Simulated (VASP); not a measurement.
# BaMgPF (P4/nmm) in VASP: further runs

Runs on BaMgPF. Level: PBEsol. Tasks: single point, relaxation of cell and atoms.

All numbers are computed with VASP 6.6.1; they aren't measurements. Logs are shortened: lines on timing, memory, paths and dates and some standing lists are left out, and cuts for length are marked.

## (1) The cell of the first run

It takes space group P4/nmm (No. 129, tetragonal). Conventional cell: a = 4.285 Å, b = 4.285 Å, c = 9.381 Å, α = 90.00°, β = 90.00°, γ = 90.00°. Ba (site symmetry 4mm) has 4 F at 2.61 Å and 4 P at 3.49 Å within 3.5 Å. Within 3.5 Å of P (site symmetry 4mm) lie 4 Mg at 2.60 Å and 4 Ba at 3.49 Å. Mg (site symmetry -4m2) has 4 P at 2.60 Å and 4 Mg at 3.03 Å within 3.4 Å. Within 3.4 Å of F (site symmetry -4m2) lie 4 Ba at 2.61 Å and 4 F at 3.03 Å.

## (2) Single point, PBEsol

INCAR

```
PREC = Accurate
ENCUT = 520
EDIFF = 1E-6
ISMEAR = 0
SIGMA = 0.02
LREAL = False
LASPH = True
NELM = 80
ALGO = Normal
ISIF = 2
LWAVE = False
LCHARG = False
GGA = PS
NBANDS = 34
```

KPOINTS

```
Automatic mesh
0
Gamma
  6 6 4
```

POSCAR

```
BaMgPF
1.0
    4.2851137341      0.0000000000      0.0000000000
    0.0000000000      4.2851137341      0.0000000000
    0.0000000000      0.0000000000      9.3806428609
Ba P Mg F
2 2 2 2
Direct
    0.5000000000      0.0000000000      0.1597221020
    0.0000000000      0.5000000000      0.8402778980
    0.5000000000      0.0000000000      0.6565685272
    0.0000000000      0.5000000000      0.3434314728
    0.5000000000      0.5000000000      0.5000000000
    0.0000000000      0.0000000000      0.5000000000
    0.5000000000      0.5000000000      0.0000000000
    0.0000000000      0.0000000000      0.0000000000
```

Potentials or basis: VASP PAW PBE potentials, release 64 (Ba_sv, P, Mg, F).

Started as:

```
$ cat potpaw_PBE.64/Ba_sv/POTCAR potpaw_PBE.64/P/POTCAR potpaw_PBE.64/Mg/POTCAR potpaw_PBE.64/F/POTCAR > POTCAR
$ mpirun -np 1 vasp_std > vasp.out
```

OUTCAR:

```text
PREC = Accurate
   ENCUT = 520
   EDIFF = 1E-6
   ISMEAR = 0
   LREAL = False
   LASPH = True
   NELM = 80
   ISIF = 2
   GGA = PS

 ion  position               nearest neighbor table
   1  0.500  0.000  0.160-   7 2.61   8 2.61   7 2.61   8 2.61   4 3.49   4 3.49   4 3.49   4 3.49
                             5 3.84   6 3.84   5 3.84   6 3.84   2 4.26   2 4.26   2 4.26   2 4.26
   2  0.000  0.500  0.840-   7 2.61   8 2.61   8 2.61   7 2.61   3 3.49   3 3.49   3 3.49   3 3.49
                             5 3.84   5 3.84   6 3.84   6 3.84   1 4.26   1 4.26   1 4.26   1 4.26
   3  0.500  0.000  0.657-   5 2.60   6 2.60   5 2.60   6 2.60   2 3.49   2 3.49   2 3.49   2 3.49

   4  0.000  0.500  0.343-   5 2.60   6 2.60   6 2.60   5 2.60   1 3.49   1 3.49   1 3.49   1 3.49

   5  0.500  0.500  0.500-   3 2.60   4 2.60   3 2.60   4 2.60   6 3.03   6 3.03   6 3.03   6 3.03
                             2 3.84   1 3.84   2 3.84   1 3.84
   6  0.000  0.000  0.500-   3 2.60   4 2.60   4 2.60   3 2.60   5 3.03   5 3.03   5 3.03   5 3.03
                             1 3.84   2 3.84   2 3.84   1 3.84
   7  0.500  0.500  0.000-   1 2.61   2 2.61   1 2.61   2 2.61
   8  0.000  0.000  0.000-   1 2.61   2 2.61   2 2.61   1 2.61

  LATTYP: Found a simple tetragonal cell.
 ALAT       =     4.2851137341
 C/A-ratio  =     2.1891234266

  Lattice vectors:

 A1 = (   4.2851137341,   0.0000000000,   0.0000000000)
 A2 = (   0.0000000000,   4.2851137341,   0.0000000000)
 A3 = (   0.0000000000,   0.0000000000,   9.3806428609)

Analysis of symmetry for initial positions (statically):
=====================================================================
 Subroutine PRICEL returns:
 Original cell was already a primitive cell.

 Routine SETGRP: Setting up the symmetry group for a
 simple tetragonal supercell.

 Subroutine GETGRP returns: Found 16 space group operations
 (whereof  8 operations were pure point group operations)
 out of a pool of 16 trial point group operations.

The static configuration has the point symmetry D_2d.
 The point group associated with its full space group is D_4h.

Analysis of symmetry for dynamics (positions and initial velocities):
=====================================================================
 Subroutine PRICEL returns:
 Original cell was already a primitive cell.

 Routine SETGRP: Setting up the symmetry group for a
 simple tetragonal supercell.

 Subroutine GETGRP returns: Found 16 space group operations
 (whereof  8 operations were pure point group operations)
 out of a pool of 16 trial point group operations.

The dynamic configuration has the point symmetry D_2d.
[... 114 lines left out ...]
   EDIFFG = 0.1E-04   stopping-criterion for IOM
   NSW    =      0    number of steps for IOM
   IBRION =     -1    ionic relax: 0-MD 1-quasi-New 2-CG
   NFREE  =      0    steps in history (QN), initial steepest desc. (CG)
   ISIF   =      2    stress and relaxation
   ISYM   =      2    0-nonsym 1-usesym 2-fastsym
   POTIM  = 0.5000    time-step for ionic-motion
   TEBEG  =    0.0;   TEEND  =   0.0 temperature during run
   PSTRESS=    0.0 pullay stress
   NELECT =      48.0000    total number of electrons
   NUPDOWN=      -1.0000    fix difference up-down
   EMIN   =  10.00;   EMAX   =-10.00  energy-range for DOS
   EFERMI =   0.00;   METHOD = LEGACY
   ISMEAR =     0;   SIGMA  =   0.02  broadening in eV -4-tet -1-fermi 0-gaus
   EFERMI_NEDOS =   21; number of points for ismear=-14 and -15
   IALGO  =     38    algorithm
   IMIX   =      4    mixing-type and parameters
     AMIX     =   0.40;   BMIX     =  1.00
     AMIX_MAG =   1.60;   BMIX_MAG =  1.00
  volume/ion in A,a.u.               =      21.53       145.30
  Fermi-wavevector in a.u.,A,eV,Ry     =   1.069308  2.020699 15.557167  1.143420
  Thomas-Fermi vector in A             =   2.204983
   LORBIT       =      0    0 simple, 1 ext, 2 COOP (PROOUT), +10 PAW based schemes
   GGA     = PS    functional components
   LHFCALC =     F    Hartree Fock is set to
   AEXX    =    0.0000 exact exchange contribution
   IVDW    =     0    specifies the selected vdW correction
   LEPSILON=     F    determine dielectric tensor
   LRPA    =     F    only Hartree local field effects (RPA)
 non-spin polarized calculation
 Gauss-broadening in eV      SIGMA  =   0.02
  energy-cutoff  :      520.00
  volume of cell :      172.25
 maximum number of plane-waves:      4704
 NGX is ok and might be reduce to    32

 number of electron      47.9999964 magnetization

 Free energy of the ion-electron system (eV)
  ---------------------------------------------------
  ext. energy  EPLUGINS =         0.00000000
  ---------------------------------------------------
  free energy    TOTEN  =       -39.60340826 eV

  energy without entropy =      -39.60340826  energy(sigma->0) =      -39.60340826

 E-fermi :   2.7661     XC(G=0):  -9.3655

 val. band max:        2.6376994213   @ k =   0.0000   0.0000   0.0000
 cond. band min:       4.2958871237   @ k =   0.0000   0.0000   0.0000
 fundamental gap:      1.6581877024
 Fermi energy:         2.7660908365

 k-point     1 :       0.0000    0.0000    0.0000
  band No.  band energies     occupation
      1     -24.2903      2.00000
      2     -24.0648      2.00000
      3     -20.3629      2.00000
      4     -20.3242      2.00000
      5      -9.4240      2.00000
      6      -9.4240      2.00000
[... 877 lines left out ...]
     33       8.0768      0.00000
     34       8.0768      0.00000

 [... further k-points ...]
[... 5 lines left out ...]
  --------------------------------------------------------------------------------------
  -------------------------------------------------------------------------------------
  Total        0.7495663      0.7495663      0.7148208      0.0000000      0.0000000      0.0000000
  in kB        6.9720952      6.9720952      6.6489103      0.0000000      0.0000000      0.0000000
  external PRESSURE =       6.8643669 kB  Pullay stress =       0.0000000 kB

 VOLUME and BASIS-vectors are now :
 -----------------------------------------------------------------------------
  energy-cutoff  :      520.00
  volume of cell :      172.25
      direct lattice vectors                 reciprocal lattice vectors
     4.285113734  0.000000000  0.000000000     0.233366035  0.000000000  0.000000000
     0.000000000  4.285113734  0.000000000     0.000000000  0.233366035  0.000000000
     0.000000000  0.000000000  9.380642861     0.000000000  0.000000000  0.106602502

 POSITION                                       TOTAL-FORCE (eV/Angst)
 -----------------------------------------------------------------------------------
      2.14256      0.00000      1.49830        -0.000000      0.000000      0.152997
      0.00000      2.14256      7.88235         0.000000     -0.000000     -0.152997
      2.14256      0.00000      6.15903        -0.000000      0.000000     -0.033535
      0.00000      2.14256      3.22161        -0.000000     -0.000000      0.033535
      2.14256      2.14256      4.69032        -0.000000      0.000000      0.000000
      0.00000      0.00000      4.69032        -0.000000     -0.000000      0.000000
      2.14256      2.14256      0.00000         0.000000      0.000000      0.000000
      0.00000      0.00000      0.00000        -0.000000     -0.000000      0.000000
 -----------------------------------------------------------------------------------
    total drift:                                0.000000     -0.000000     -0.000000

  FREE ENERGIE OF THE ION-ELECTRON SYSTEM (eV)
  ---------------------------------------------------
  free  energy   TOTEN  =       -39.6034082583 eV

  energy  without entropy=      -39.6034082583  energy(sigma->0) =      -39.60340826
```

OSZICAR:

```text
N       E                     dE             d eps       ncg     rms          rms(c)
DAV:   1     0.288461555404E+03    0.28846E+03   -0.20826E+04  2040   0.123E+03
DAV:   2    -0.204349334147E+02   -0.30890E+03   -0.29462E+03  2812   0.243E+02
DAV:   3    -0.415649381996E+02   -0.21130E+02   -0.20984E+02  2610   0.681E+01
DAV:   4    -0.420894290743E+02   -0.52449E+00   -0.52384E+00  3112   0.922E+00
DAV:   5    -0.420936760787E+02   -0.42470E-02   -0.42457E-02  2622   0.851E-01    0.102E+01
DAV:   6    -0.396992495207E+02    0.23944E+01   -0.84500E+00  2590   0.165E+01    0.593E+00
DAV:   7    -0.396342217467E+02    0.65028E-01   -0.91157E-01  2836   0.452E+00    0.329E+00
DAV:   8    -0.396040124930E+02    0.30209E-01   -0.10334E-01  2478   0.189E+00    0.632E-01
DAV:   9    -0.396025504752E+02    0.14620E-02   -0.28440E-02  2592   0.876E-01    0.200E-01
DAV:  10    -0.396031552374E+02   -0.60476E-03   -0.52871E-03  2382   0.353E-01    0.945E-02
DAV:  11    -0.396034070396E+02   -0.25180E-03   -0.11851E-03  2500   0.167E-01    0.443E-02
DAV:  12    -0.396034057464E+02    0.12932E-05   -0.19866E-04  2514   0.710E-02    0.938E-03
DAV:  13    -0.396034082971E+02   -0.25508E-05   -0.14091E-05  2570   0.188E-02    0.712E-03
DAV:  14    -0.396034082583E+02    0.38819E-07   -0.27426E-06  2190   0.879E-03
   1 F= -.39603408E+02 E0= -.39603408E+02  d E =-.234494E-21
```

It took 4.7 min on 1 thread of Intel Xeon Platinum 8259CL at 2.50GHz (Skylake/Cascade Lake), shared host; peak memory 0.36 GiB.

Results:

| Item | Value |
| --- | --- |
| Free energy | -39.6034 eV |
| Pressure | 0.7 GPa |
| Largest force | 0.153 eV/Å |
| Band gap on the k mesh | 1.66 eV |

Forces on the atoms (eV/Å):
```
Ba   0.000  0.000  0.153
Ba   0.000  0.000 -0.153
P    0.000  0.000 -0.034
P    0.000  0.000  0.034
Mg   0.000  0.000  0.000
Mg   0.000  0.000  0.000
F    0.000  0.000  0.000
F    0.000  0.000  0.000
```

Levels at points of the mesh, in eV from the valence-band top:
```tsv
k point	band 22	band 23	band 24	band 25	band 26	band 27
(0.00, 0.00, 0.00)	-0.42	0.00	0.00	1.66	2.16	2.82
(0.50, 0.00, 0.00)	-0.57	-0.50	-0.50	3.07	3.07	3.36
(0.50, 0.50, 0.00)	-1.50	-1.46	-1.46	2.36	2.36	4.11
(0.00, 0.00, 0.50)	-0.75	-0.01	-0.01	1.93	2.55	2.68
(0.50, 0.00, 0.50)	-0.54	-0.49	-0.49	3.24	3.24	3.46
(0.50, 0.50, 0.50)	-1.53	-1.42	-1.42	2.58	2.58	4.21
```

Caveat: the PAW data sets were made with another functional, which shifts forces and pressure a little; spin-orbit coupling is left out, which moves the levels of the heavy elements.

## (3) Relaxation of cell and atoms, PBEsol

This run uses another cell than the first one, of 22.48 Å³/atom.

INCAR

```
  ALGO = Normal
  EDIFF = 1E-7
  EDIFFG = -0.005
  ENCUT = 600
  GGA = PS
  IBRION = 2
  ISIF = 3
  ISMEAR = 0
  LASPH = True
  LCHARG = False
  LREAL = False
  LWAVE = False
  NELM = 60
  NSW = 70
  PREC = Accurate
  SIGMA = 0.02
```

KPOINTS

```
k-points
0
Gamma
  6 6 4
```

POSCAR

```
BaMgPF
1.0
    4.3338564672      0.0000000000      0.0000000000
    0.0000000000      4.3338564672      0.0000000000
    0.0000000000      0.0000000000      9.5732924182
Ba P Mg F
2 2 2 2
Direct
    0.5000000000      0.0000000000      0.1605456130
    0.0000000000      0.5000000000      0.8394543870
    0.5000000000      0.0000000000      0.6531338968
    0.0000000000      0.5000000000      0.3468661032
    0.5000000000      0.5000000000      0.5000000000
    0.0000000000      0.0000000000      0.5000000000
    0.5000000000      0.5000000000      0.0000000000
    0.0000000000      0.0000000000      0.0000000000
```

Potentials or basis: VASP PAW PBE potentials, release 64 (Ba_sv, P, Mg, F).

Started as:

```
$ cat potpaw_PBE.64/Ba_sv/POTCAR potpaw_PBE.64/P/POTCAR potpaw_PBE.64/Mg/POTCAR potpaw_PBE.64/F/POTCAR > POTCAR
$ mpirun -np 1 vasp_std > vasp.out
```

Wall time 17 min (1 thread of Intel Xeon Platinum 8259CL at 2.50GHz (Skylake/Cascade Lake), shared host); peak memory 0.47 GiB.

It converged, with:

- Free energy: -39.6188 eV
- Relaxed volume: 21.78 Å³/atom
- Relaxed cell: a = 4.297 Å, b = 4.297 Å, c = 9.437 Å, α = 90.00°, β = 90.00°, γ = 90.00°
- Space group after relaxing (to 0.1 Å): P4/nmm (No. 129)
- Energy gained by relaxing: 3.5 meV/atom
- Ionic steps: 7
- Pressure after relaxing: 0.0 GPa
- Largest force after relaxing: 0.004 eV/Å
- Band gap on the k mesh: 1.67 eV

Forces in eV/Å, atoms in the order of the input:
```
Ba   0.000  0.000  0.002
Ba   0.000  0.000 -0.002
P    0.000  0.000 -0.004
P    0.000  0.000  0.004
Mg   0.000  0.000  0.000
Mg   0.000  0.000  0.000
F    0.000  0.000  0.000
F    0.000  0.000  0.000
```

The path:
```csv
step,energy change (eV),largest force (eV/Å),pressure (GPa),volume (Å³)
1,0.0000,0.0604,-1.57,179.81
2,-0.0236,0.1416,0.27,174.14
3,-0.0243,0.1171,-0.02,174.98
4,-0.0262,0.0798,-0.01,174.69
5,-0.0275,0.0239,0.01,174.17
6,-0.0276,0.0146,0.00,174.19
7,-0.0276,0.0042,-0.02,174.24
```

Final structure:
```yaml
crystal:
  lattice:
    - [4.29696, 0.00000, 0.00000]
    - [0.00000, 4.29696, 0.00000]
    - [0.00000, 0.00000, 9.43680]
  atoms:
    - { symbol: Ba, position: [0.50000, 0.00000, 0.16108] }
    - { symbol: Ba, position: [0.00000, 0.50000, 0.83892] }
    - { symbol: P, position: [0.50000, 0.00000, 0.65501] }
    - { symbol: P, position: [0.00000, 0.50000, 0.34499] }
    - { symbol: Mg, position: [0.50000, 0.50000, 0.50000] }
    - { symbol: Mg, position: [0.00000, 0.00000, 0.50000] }
    - { symbol: F, position: [0.50000, 0.50000, 0.00000] }
    - { symbol: F, position: [0.00000, 0.00000, 0.00000] }
```

Levels at points of the mesh, in eV from the valence-band top:
```csv
k point,band 22,band 23,band 24,band 25,band 26,band 27
"(0.00, 0.00, 0.00)",-0.42,0.00,0.00,1.67,2.15,2.78
"(0.50, 0.00, 0.00)",-0.55,-0.50,-0.50,3.05,3.05,3.37
"(0.50, 0.50, 0.00)",-1.49,-1.44,-1.44,2.38,2.38,4.11
"(0.00, 0.00, 0.50)",-0.74,-0.01,-0.01,1.93,2.53,2.66
"(0.50, 0.00, 0.50)",-0.52,-0.49,-0.49,3.22,3.22,3.45
"(0.50, 0.50, 0.50)",-1.52,-1.41,-1.41,2.58,2.58,4.22
```

Caveat: the PAW data sets were made with another functional, which shifts forces and pressure a little; spin-orbit coupling is left out, which moves the levels of the heavy elements.
